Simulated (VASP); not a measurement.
# Zr3Mn (Pm-3m) in VASP: single point with LDA

Aim: the single point of Zr3Mn with LDA.

All numbers are computed with VASP 6.6.1; they aren't measurements. Logs are shortened: lines on timing, memory, paths and dates and some standing lists are left out, and cuts for length are marked.

## 1. The cell of the first run

It takes space group Pm-3m (No. 221, cubic). The conventional cell has a = 4.373 Å, b = 4.373 Å, c = 4.373 Å, α = 90.00°, β = 90.00°, γ = 90.00°. Within 4.1 Å of Zr (site symmetry 4/mmm) lie 8 Zr at 3.09 Å and 4 Mn at 3.09 Å. Zr (site symmetry 4/mmm) has 8 Zr at 3.09 Å and 4 Mn at 3.09 Å within 4.1 Å. Within 4.1 Å of Mn (site symmetry m-3m) lie 12 Zr at 3.09 Å.

## 2. Single point, LDA

INCAR reads:

```
PREC     = Accurate       # precision mode
ENCUT    = 500            # plane-wave cutoff, eV
EDIFF    = 1E-6           # SCF threshold, eV
ISMEAR   = -1             # smearing method
SIGMA    = 0.1            # smearing width, eV
LREAL    = F              # projectors in reciprocal space
LASPH    = T              # aspherical terms in the spheres
NELM     = 120            # most SCF steps
ALGO     = Normal         # electronic algorithm
ISIF     = 2              # what is computed and relaxed
LWAVE    = F              # write WAVECAR
LCHARG   = F              # write CHGCAR
GGA      = CA             # functional
NBANDS   = 59             # bands
GGA_COMPAT= F
```

KPOINTS reads:

```
regular mesh
0
Gamma
  5 5 3
```

POSCAR reads:

```
Zr3Mn
1.0
    4.3732200000      0.0000000000      0.0000000000
    0.0000000000      4.3732200000      0.0000000000
    0.0000000000      0.0000000000      8.7464400000
Zr Mn
6 2
Direct
    0.0000000000      0.5000000000      0.2500000000
    0.5000000000      0.0000000000      0.2500000000
    0.5000000000      0.5000000000      0.0000000000
    0.0000000000      0.5000000000      0.7500000000
    0.5000000000      0.0000000000      0.7500000000
    0.5000000000      0.5000000000      0.5000000000
    0.0000000000      0.0000000000      0.0000000000
    0.0000000000      0.0000000000      0.5000000000
```

Potentials or basis: VASP PAW LDA potentials, release 64 (Zr_sv, Mn_pv).

On the command line:

```sh
> cat potpaw_LDA.64/Zr_sv/POTCAR potpaw_LDA.64/Mn_pv/POTCAR > POTCAR
> mpirun -np 1 vasp_std > vasp.out
```

OUTCAR:

```text
PREC = Accurate
   ENCUT = 500
   EDIFF = 1E-6
   ISMEAR = -1
   LREAL = F
   LASPH = T
   NELM = 120
   ISIF = 2
   GGA = CA

 ion  position               nearest neighbor table
   1  0.000  0.500  0.250-   2 3.09   3 3.09   6 3.09   7 3.09   8 3.09   2 3.09   7 3.09   8 3.09
                             2 3.09   3 3.09   6 3.09   2 3.09
   2  0.500  0.000  0.250-   1 3.09   3 3.09   6 3.09   7 3.09   8 3.09   1 3.09   3 3.09   6 3.09
                             1 3.09   7 3.09   8 3.09   1 3.09
   3  0.500  0.500  0.000-   1 3.09   2 3.09   4 3.09   5 3.09   7 3.09   2 3.09   5 3.09   7 3.09
                             1 3.09   4 3.09   7 3.09   7 3.09
   4  0.000  0.500  0.750-   3 3.09   5 3.09   6 3.09   7 3.09   8 3.09   5 3.09   7 3.09   8 3.09
                             3 3.09   5 3.09   6 3.09   5 3.09
   5  0.500  0.000  0.750-   3 3.09   4 3.09   6 3.09   7 3.09   8 3.09   3 3.09   4 3.09   6 3.09
                             4 3.09   7 3.09   8 3.09   4 3.09
   6  0.500  0.500  0.500-   1 3.09   2 3.09   4 3.09   5 3.09   8 3.09   2 3.09   5 3.09   8 3.09
                             1 3.09   4 3.09   8 3.09   8 3.09
   7  0.000  0.000  0.000-   1 3.09   2 3.09   3 3.09   4 3.09   5 3.09   1 3.09   3 3.09   4 3.09
                             2 3.09   3 3.09   5 3.09   3 3.09
   8  0.000  0.000  0.500-   1 3.09   2 3.09   4 3.09   5 3.09   6 3.09   1 3.09   4 3.09   6 3.09
                             2 3.09   5 3.09   6 3.09   6 3.09

  LATTYP: Found a simple tetragonal cell.
 ALAT       =     4.3732200000
 C/A-ratio  =     2.0000000000

  Lattice vectors:

 A1 = (   4.3732200000,   0.0000000000,   0.0000000000)
 A2 = (   0.0000000000,   4.3732200000,   0.0000000000)
 A3 = (   0.0000000000,   0.0000000000,   8.7464400000)

Analysis of symmetry for initial positions (statically):
=====================================================================
 Subroutine PRICEL returns following result:

  LATTYP: Found a simple cubic cell.
 ALAT       =     4.3732200000

  Lattice vectors:

 A1 = (   4.3732200000,   0.0000000000,   0.0000000000)
 A2 = (   0.0000000000,   4.3732200000,   0.0000000000)
 A3 = (   0.0000000000,   0.0000000000,   4.3732200000)

   2 primitive cells build up your supercell.

 Routine SETGRP: Setting up the symmetry group for a
 simple tetragonal supercell.

 Subroutine GETGRP returns: Found 16 space group operations
 (whereof 16 operations were pure point group operations)
[... 120 lines left out ...]
   NSW    =      0    number of steps for IOM
   IBRION =     -1    ionic relax: 0-MD 1-quasi-New 2-CG
   NFREE  =      0    steps in history (QN), initial steepest desc. (CG)
   ISIF   =      2    stress and relaxation
   ISYM   =      2    0-nonsym 1-usesym 2-fastsym
   POTIM  = 0.5000    time-step for ionic-motion
   TEBEG  =    0.0;   TEEND  =   0.0 temperature during run
   PSTRESS=    0.0 pullay stress
   NELECT =      98.0000    total number of electrons
   NUPDOWN=      -1.0000    fix difference up-down
   EMIN   =  10.00;   EMAX   =-10.00  energy-range for DOS
   EFERMI =   0.00;   METHOD = LEGACY
   ISMEAR =    -1;   SIGMA  =   0.10  broadening in eV -4-tet -1-fermi 0-gaus
   EFERMI_NEDOS =   21; number of points for ismear=-14 and -15
   IALGO  =     38    algorithm
   IMIX   =      4    mixing-type and parameters
     AMIX     =   0.40;   BMIX     =  1.00
     AMIX_MAG =   1.60;   BMIX_MAG =  1.00
  volume/ion in A,a.u.               =      20.91       141.10
  Fermi-wavevector in a.u.,A,eV,Ry     =   1.369847  2.588636 25.531087  1.876482
  Thomas-Fermi vector in A             =   2.495686
   LORBIT       =      0    0 simple, 1 ext, 2 COOP (PROOUT), +10 PAW based schemes
   GGA     = CA    functional components
   LHFCALC =     F    Hartree Fock is set to
   AEXX    =    0.0000 exact exchange contribution
   IVDW    =     0    specifies the selected vdW correction
   LEPSILON=     F    determine dielectric tensor
   LRPA    =     F    only Hartree local field effects (RPA)
 non-spin polarized calculation
  energy-cutoff  :      500.00
  volume of cell :      167.28
 maximum number of plane-waves:      4266
 NGX is ok and might be reduce to    32

 number of electron      97.9999999 magnetization

 Free energy of the ion-electron system (eV)
  ---------------------------------------------------
  ext. energy  EPLUGINS =         0.00000000
  ---------------------------------------------------
  free energy    TOTEN  =       -72.95554467 eV

  energy without entropy =      -72.39617728  energy(sigma->0) =      -72.67586097

 E-fermi :   8.3267     XC(G=0): -11.5600

 val. band max:        8.3223518149   @ k =   0.4000   0.2000   0.3333
 cond. band min:       8.3647267952   @ k =   0.0000   0.0000   0.3333
 fundamental gap:      0.0423749803
 Fermi energy:         8.3266749717

 k-point     1 :       0.0000    0.0000    0.0000
  band No.  band energies     occupation
      1     -40.0718      2.00000
      2     -40.0016      2.00000
      3     -39.9272      2.00000
      4     -39.8542      2.00000
      5     -39.8541      2.00000
      6     -39.8534      2.00000
[... 733 lines left out ...]
     58       9.2017      0.00032
     59       9.3108      0.00011

------------------------ aborting loop because EDIFF is reached ----------------------------------------

  FORCE on cell =-STRESS in cart. coord.  units (eV):
  Direction    XX          YY          ZZ          XY          YZ          ZX
  --------------------------------------------------------------------------------------
  -------------------------------------------------------------------------------------
  Total      -12.9997018    -12.9997018    -12.5688495      0.0000000      0.0000000      0.0000000
  in kB     -124.5116529   -124.5116529   -120.3849336      0.0000000      0.0000000      0.0000000
  external PRESSURE =    -123.1360798 kB  Pullay stress =       0.0000000 kB

 VOLUME and BASIS-vectors are now :
 -----------------------------------------------------------------------------
  energy-cutoff  :      500.00
  volume of cell :      167.28
      direct lattice vectors                 reciprocal lattice vectors
     4.373220000  0.000000000  0.000000000     0.228664462  0.000000000  0.000000000
     0.000000000  4.373220000  0.000000000     0.000000000  0.228664462  0.000000000
     0.000000000  0.000000000  8.746440000     0.000000000  0.000000000  0.114332231

 POSITION                                       TOTAL-FORCE (eV/Angst)
 -----------------------------------------------------------------------------------
      0.00000      2.18661      2.18661         0.000000     -0.000000     -0.000000
      2.18661      0.00000      2.18661        -0.000000      0.000000     -0.000000
      2.18661      2.18661      0.00000         0.000000      0.000000      0.000000
      0.00000      2.18661      6.55983         0.000000     -0.000000      0.000000
      2.18661      0.00000      6.55983        -0.000000      0.000000     -0.000000
      2.18661      2.18661      4.37322         0.000000      0.000000      0.000000
      0.00000      0.00000      0.00000         0.000000      0.000000      0.000000
      0.00000      0.00000      4.37322         0.000000      0.000000      0.000000
 -----------------------------------------------------------------------------------
    total drift:                                0.000000      0.000000     -0.000000

  FREE ENERGIE OF THE ION-ELECTRON SYSTEM (eV)
  ---------------------------------------------------
  free  energy   TOTEN  =       -72.9555446670 eV

  energy  without entropy=      -72.3961772809  energy(sigma->0) =      -72.67586097
```

Wall time 2.4 min (1 thread of Intel Xeon 8481C, shared host); peak memory 0.25 GiB.

What came out:

| Item | Value |
| --- | --- |
| Free energy | -72.9555 eV |
| Pressure | -12.3 GPa |
| Band gap on the k mesh | zero (bands 49 and 50 overlap by 0.44 eV) |

Caveat: the cell stands under tension; the run has no spin polarisation. Spin polarisation is off, so any magnetic state and its effect on volume and gap are missing.

The gap in the log of VASP goes by the Fermi energy; the results here count the filled bands.